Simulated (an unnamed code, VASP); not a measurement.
KAgF2: VASP beside the unnamed code

```
CELL_PARAMETERS angstrom
1.84369 1.06445 5.78851
-1.84369 1.06445 5.78851
0.00000 -2.12891 5.78851
ATOMIC_POSITIONS crystal
K 0.00000 0.00000 0.00000
Ag 0.50000 0.50000 0.50000
F 0.24382 0.24382 0.24382
F 0.75618 0.75618 0.75618
```

Alike in both runs: task single point; functional r2SCAN; k mesh 6 × 6 × 6; no spin polarisation.

|  | VASP | unnamed code |
| --- | --- | --- |
| version | VASP 6.6.1 | unnamed code |
| potentials or method | VASP PAW PBE potentials, release 64 (K_sv, Ag, F) | plane waves, PAW |
| plane-wave cutoff (eV) | 660 | 500 |
| occupations | gaussian, width 0.01 eV | fixed |
| valence electrons in the cell | 34 | 42 |

VASP gave:

| Item | Value |
| --- | --- |
| gap on the k mesh at the Fermi level (eV) | 2.18 |
| pressure (GPa) | -1.5 |
| traceless stress, the component that is largest in VASP (GPa) | 0.10 |
| rms of the force components (eV/Å) | 0.010 |

Task: Estimate the unnamed code's values.

Result: gap on the k mesh at the Fermi level (eV): 2.24; pressure (GPa): -1.4; traceless stress, the component that is largest in VASP (GPa): 0.10; rms of the force components (eV/Å): 0.007.

VASP's potentials were made for PBE, not for r2SCAN. Atom by atom the forces differ by 0.003 eV/Å (rms over components). VASP's potentials hold 34 valence electrons a cell and the unnamed code's 42, so a difference there can come from the potentials and not from the codes.

Time and hardware:

- unnamed code: 4 s of wall time on 2 threads of an Arm Neoverse V2, started by `dft run input.yaml --threads 2 --pin off --max-ram 2764MiB --backend cpu --events-out ev --progress --plain --runs-dir out`.

Each run was timed once on a host shared with other jobs, which can slow it. A run may also have computed things that aren't shown. The unnamed code was a development build. These times show the scale of the cost.
